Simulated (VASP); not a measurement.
# NaI (Fm-3m) in VASP: single point with PBE

Aim: the single point of NaI with PBE.

All numbers are computed with VASP 6.6.1; they aren't measurements. Logs are shortened: lines on timing, memory, paths and dates and some standing lists are left out, and cuts for length are marked.

## 1. The cell of the first run

It takes space group Fm-3m (No. 225, cubic). The conventional cell has a = 6.473 Å, b = 6.473 Å, c = 6.473 Å, α = 90.00°, β = 90.00°, γ = 90.00°. Within 4.3 Å of Na (site symmetry m-3m) lie 6 I at 3.24 Å. Within 4.3 Å of I (site symmetry m-3m) lie 6 Na at 3.24 Å.

## 2. Single point, PBE

INCAR

```
SYSTEM = NaI
  ALGO = Normal
  EDIFF = 1E-6
  ENCUT = 500
  GGA = PE
  GGA_COMPAT = .False.
  ISIF = 2
  ISMEAR = 0
  ISYM = 0
  LASPH = .True.
  LCHARG = .True.
  LELF = .True.
  LREAL = .False.
  LVHAR = .True.
  LWAVE = .False.
  NBANDS = 14
  NELM = 120
  PREC = Accurate
  SIGMA = 0.05
```

KPOINTS

```
k-points
0
Gamma
  6 6 6
  0 0 0
```

POSCAR

```
NaI
1.0
    0.0000000000      3.2364000000      3.2364000000
    3.2364000000      0.0000000000      3.2364000000
    3.2364000000      3.2364000000      0.0000000000
Na I
1 1
Direct
    0.0000000000      0.0000000000      0.0000000000
    0.5000000000      0.5000000000      0.5000000000
```

Potentials or basis: VASP PAW PBE potentials, release 64 (Na_pv, I).

Run with:

```console
> cat potpaw_PBE.64/Na_pv/POTCAR potpaw_PBE.64/I/POTCAR > POTCAR
> mpirun -np 1 vasp_std > vasp.out
```

OUTCAR:

```text
SYSTEM = NaI
   EDIFF = 1E-6
   ENCUT = 500
   GGA = PE
   ISIF = 2
   ISMEAR = 0
   ISYM = 0
   LASPH = .True.
   LREAL = .False.
   NELM = 120
   PREC = Accurate

 ion  position               nearest neighbor table
   1  0.000  0.000  0.000-
   2  0.500  0.500  0.500-

IMPORTANT INFORMATION: All symmetrisations will be switched off!
NOSYMM: (Re-)initialisation of all symmetry stuff for point group C_1.

----------------------------------------------------------------------------------------

                                     Primitive cell

  volume of cell :      67.7980

  direct lattice vectors                    reciprocal lattice vectors
     0.000000000  3.236400000  3.236400000    -0.154492646  0.154492646  0.154492646
     3.236400000  0.000000000  3.236400000     0.154492646 -0.154492646  0.154492646
     3.236400000  3.236400000  0.000000000     0.154492646  0.154492646 -0.154492646

  length of vectors
     4.576960773  4.576960773  4.576960773     0.267589113  0.267589113  0.267589113

  position of ions in fractional coordinates (direct lattice)
     0.000000000  0.000000000  0.000000000
     0.500000000  0.500000000  0.500000000

  ion indices of the primitive-cell ions
   primitive index   ion index
                 1           1
                 2           2

----------------------------------------------------------------------------------------

 KPOINTS: k-points

Automatic generation of k-mesh.
 Grid dimensions read from file:
 generate k-points for:    6    6    6

 Generating k-lattice:

  Cartesian coordinates                     Fractional coordinates (reciprocal lattice)
    -0.025748774  0.025748774  0.025748774     0.166666667  0.000000000  0.000000000
     0.025748774 -0.025748774  0.025748774     0.000000000  0.166666667  0.000000000
     0.025748774  0.025748774 -0.025748774     0.000000000  0.000000000  0.166666667

  Length of vectors
     0.044598185  0.044598185  0.044598185

  Shift w.r.t. Gamma in fractional coordinates (k-lattice)
     0.000000000  0.000000000  0.000000000

 Subroutine IBZKPT returns following result:
 ===========================================

 Found    112 irreducible k-points:

 Following reciprocal coordinates:
            Coordinates               Weight
  0.000000  0.000000  0.000000      1.000000
  0.166667  0.000000  0.000000      2.000000
  0.000000  0.166667  0.000000      2.000000
  0.000000  0.000000  0.166667      2.000000
  0.166667  0.166667  0.166667      2.000000
  0.333333  0.000000  0.000000      2.000000
[... 16 lines left out ...]
  0.166667 -0.166667 -0.166667      2.000000
  0.333333  0.333333  0.166667      2.000000
 [... further k-points ...]
   k-points           NKPTS =    112   k-points in BZ     NKDIM =    112   number of bands    NBANDS=     14
   number of dos      NEDOS =    301   number of ions     NIONS =      2
   total plane-waves  NPLWV =  46656
   dimension x,y,z NGX =    36 NGY =   36 NGZ =   36
   dimension x,y,z NGXF=    72 NGYF=   72 NGZF=   72
   ions per type =               1   1
   NGX,Y,Z   is equivalent  to a cutoff of  13.08, 13.08, 13.08 a.u.
   NGXF,Y,Z  is equivalent  to a cutoff of  26.15, 26.15, 26.15 a.u.
 SYSTEM =  NaI
   PREC   = accura    normal or accurate (medium, high low for compatibility)
   ISTART =      0    job   : 0-new  1-cont  2-samecut
   ICHARG =      2    charge: 1-file 2-atom 10-const
   ISPIN  =      1    spin polarized calculation?
   LNONCOLLINEAR =      F non collinear calculations
   LSORBIT =      F    spin-orbit coupling
   LASPH  =      T    aspherical Exc in radial PAW
   ENCUT  =  500.0 eV  36.75 Ry    6.06 a.u.   8.34  8.34  8.34*2*pi/ulx,y,z
   NELM   =    120;   NELMIN=  2; NELMDL= -5     # of ELM steps
   EDIFF  = 0.1E-05   stopping-criterion for ELM
   LREAL  =      F    real-space projection
   EDIFFG = 0.1E-04   stopping-criterion for IOM
   NSW    =      0    number of steps for IOM
   IBRION =     -1    ionic relax: 0-MD 1-quasi-New 2-CG
   NFREE  =      0    steps in history (QN), initial steepest desc. (CG)
   ISIF   =      2    stress and relaxation
   ISYM   =      0    0-nonsym 1-usesym 2-fastsym
   POTIM  = 0.5000    time-step for ionic-motion
   TEBEG  =    0.0;   TEEND  =   0.0 temperature during run
   PSTRESS=    0.0 pullay stress
   NELECT =      14.0000    total number of electrons
   NUPDOWN=      -1.0000    fix difference up-down
   EMIN   =  10.00;   EMAX   =-10.00  energy-range for DOS
   EFERMI =   0.00;   METHOD = LEGACY
   ISMEAR =     0;   SIGMA  =   0.05  broadening in eV -4-tet -1-fermi 0-gaus
   EFERMI_NEDOS =   21; number of points for ismear=-14 and -15
   IALGO  =     38    algorithm
   IMIX   =      4    mixing-type and parameters
     AMIX     =   0.40;   BMIX     =  1.00
     AMIX_MAG =   1.60;   BMIX_MAG =  1.00
  volume/ion in A,a.u.               =      33.90       228.76
  Fermi-wavevector in a.u.,A,eV,Ry     =   0.967636  1.828567 12.739397  0.936319
  Thomas-Fermi vector in A             =   2.097538
   LORBIT       =      0    0 simple, 1 ext, 2 COOP (PROOUT), +10 PAW based schemes
   GGA     = PE    functional components
   LHFCALC =     F    Hartree Fock is set to
   AEXX    =    0.0000 exact exchange contribution
   IVDW    =     0    specifies the selected vdW correction
   LEPSILON=     F    determine dielectric tensor
   LRPA    =     F    only Hartree local field effects (RPA)
 non-spin polarized calculation
 Gauss-broadening in eV      SIGMA  =   0.05
  energy-cutoff  :      500.00
  volume of cell :       67.80
 maximum number of plane-waves:      1759
 NGX is ok and might be reduce to    36

 number of electron      13.9999993 magnetization

 Free energy of the ion-electron system (eV)
  ---------------------------------------------------
  ext. energy  EPLUGINS =         0.00000000
  ---------------------------------------------------
  free energy    TOTEN  =        -5.38488152 eV

  energy without entropy =       -5.38488152  energy(sigma->0) =       -5.38488152

 E-fermi :   1.1294     XC(G=0):  -7.7049

 val. band max:        0.8065477050   @ k =   0.0000   0.0000   0.0000
 cond. band min:       4.4469032649   @ k =   0.0000   0.0000   0.0000
 fundamental gap:      3.6403555599
 Fermi energy:         1.1293706699

 k-point     1 :       0.0000    0.0000    0.0000
  band No.  band energies     occupation
      1     -21.6331      2.00000
      2     -21.6331      2.00000
      3     -21.6331      2.00000
      4     -10.2110      2.00000
      5       0.8065      2.00000
      6       0.8065      2.00000
      7       0.8065      2.00000
      8       4.4469      0.00000
      9       8.7362      0.00000
     10       8.7362      0.00000
     11       8.7362      0.00000
     12      10.5544      0.00000
     13      10.5544      0.00000
     14      11.2414      0.00000

 k-point     2 :       0.1667    0.0000    0.0000
  band No.  band energies     occupation
      1     -21.6344      2.00000
      2     -21.6331      2.00000
      3     -21.6331      2.00000
      4     -10.1371      2.00000
      5       0.0735      2.00000
      6       0.7314      2.00000
      7       0.7314      2.00000
      8       5.2581      0.00000
      9       8.2537      0.00000
     10       8.9252      0.00000
     11       8.9252      0.00000
     12      10.0463      0.00000
     13      10.0463      0.00000
     14      11.6150      0.00000

 k-point     3 :       0.0000    0.1667    0.0000
  band No.  band energies     occupation
      1     -21.6344      2.00000
      2     -21.6331      2.00000
      3     -21.6331      2.00000
      4     -10.1371      2.00000
      5       0.0735      2.00000
      6       0.7314      2.00000
      7       0.7314      2.00000
      8       5.2581      0.00000
      9       8.2537      0.00000
     10       8.9252      0.00000
     11       8.9252      0.00000
     12      10.0463      0.00000
     13      10.0463      0.00000
     14      11.6150      0.00000

 k-point     4 :       0.0000    0.0000    0.1667
  band No.  band energies     occupation
      1     -21.6344      2.00000
      2     -21.6331      2.00000
      3     -21.6331      2.00000
      4     -10.1371      2.00000
      5       0.0735      2.00000
      6       0.7314      2.00000
      7       0.7314      2.00000
      8       5.2581      0.00000
      9       8.2537      0.00000
     10       8.9252      0.00000
     11       8.9252      0.00000
     12      10.0463      0.00000
     13      10.0463      0.00000
     14      11.6150      0.00000

 k-point     5 :       0.1667    0.1667    0.1667
  band No.  band energies     occupation
      1     -21.6344      2.00000
      2     -21.6331      2.00000
      3     -21.6331      2.00000
      4     -10.1371      2.00000
      5       0.0735      2.00000
      6       0.7314      2.00000
      7       0.7314      2.00000
      8       5.2581      0.00000
      9       8.2537      0.00000
     10       8.9252      0.00000
     11       8.9252      0.00000
[... 276 lines left out ...]
 k-point    22 :       0.1667    0.3333    0.0000
  band No.  band energies     occupation
      1     -21.6361      2.00000
      2     -21.6338      2.00000
      3     -21.6337      2.00000
      4      -9.9873      2.00000
      5      -0.6655      2.00000
      6       0.3952      2.00000
      7       0.4322      2.00000
      8       6.2933      0.00000
      9       7.6026      0.00000
     10       8.0785      0.00000
     11       9.3495      0.00000
     12      10.4844      0.00000
     13      11.6493      0.00000
     14      12.5253      0.00000

 k-point    23 :       0.1667   -0.1667   -0.1667
  band No.  band energies     occupation
      1     -21.6361      2.00000
      2     -21.6338      2.00000
      3     -21.6337      2.00000
      4      -9.9873      2.00000
      5      -0.6655      2.00000
      6       0.3952      2.00000
      7       0.4322      2.00000
      8       6.2933      0.00000
      9       7.6026      0.00000
     10       8.0785      0.00000
     11       9.3495      0.00000
     12      10.4844      0.00000
     13      11.6493      0.00000
     14      12.5253      0.00000

 k-point    24 :       0.3333    0.3333    0.1667
  band No.  band energies     occupation
      1     -21.6361      2.00000
      2     -21.6338      2.00000
      3     -21.6337      2.00000
      4      -9.9873      2.00000
      5      -0.6655      2.00000
      6       0.3952      2.00000
      7       0.4322      2.00000
      8       6.2933      0.00000
      9       7.6026      0.00000
     10       8.0785      0.00000
     11       9.3495      0.00000
     12      10.4844      0.00000
     13      11.6493      0.00000
     14      12.5253      0.00000

 [... further k-points ...]
[... 5 lines left out ...]
  --------------------------------------------------------------------------------------
  -------------------------------------------------------------------------------------
  Total        0.1845266      0.1845272      0.1845269     -0.0000134     -0.0000116     -0.0000114
  in kB        4.3606665      4.3606823      4.3606756     -0.0003173     -0.0002734     -0.0002694
  external PRESSURE =       4.3606748 kB  Pullay stress =       0.0000000 kB

 VOLUME and BASIS-vectors are now :
 -----------------------------------------------------------------------------
  energy-cutoff  :      500.00
  volume of cell :       67.80
      direct lattice vectors                 reciprocal lattice vectors
     0.000000000  3.236400000  3.236400000    -0.154492646  0.154492646  0.154492646
     3.236400000  0.000000000  3.236400000     0.154492646 -0.154492646  0.154492646
     3.236400000  3.236400000  0.000000000     0.154492646  0.154492646 -0.154492646

 POSITION                                       TOTAL-FORCE (eV/Angst)
 -----------------------------------------------------------------------------------
      0.00000      0.00000      0.00000        -0.000000      0.000000     -0.000001
      3.23640      3.23640      3.23640         0.000000     -0.000000      0.000001
 -----------------------------------------------------------------------------------
    total drift:                               -0.000000     -0.000000     -0.000000

  FREE ENERGIE OF THE ION-ELECTRON SYSTEM (eV)
  ---------------------------------------------------
  free  energy   TOTEN  =        -5.3848815192 eV

  energy  without entropy=       -5.3848815192  energy(sigma->0) =       -5.38488152
```

Wall time 50 s (1 thread of Intel Xeon (Emerald Rapids), shared host); peak memory 0.26 GiB.

Results:

| Property | Result |
| --- | --- |
| Free energy | -5.3849 eV |
| Pressure | 0.4 GPa |
| Band gap on the k mesh | 3.64 eV |

Caveat: spin-orbit coupling is left out, which moves the levels of the heavy elements.
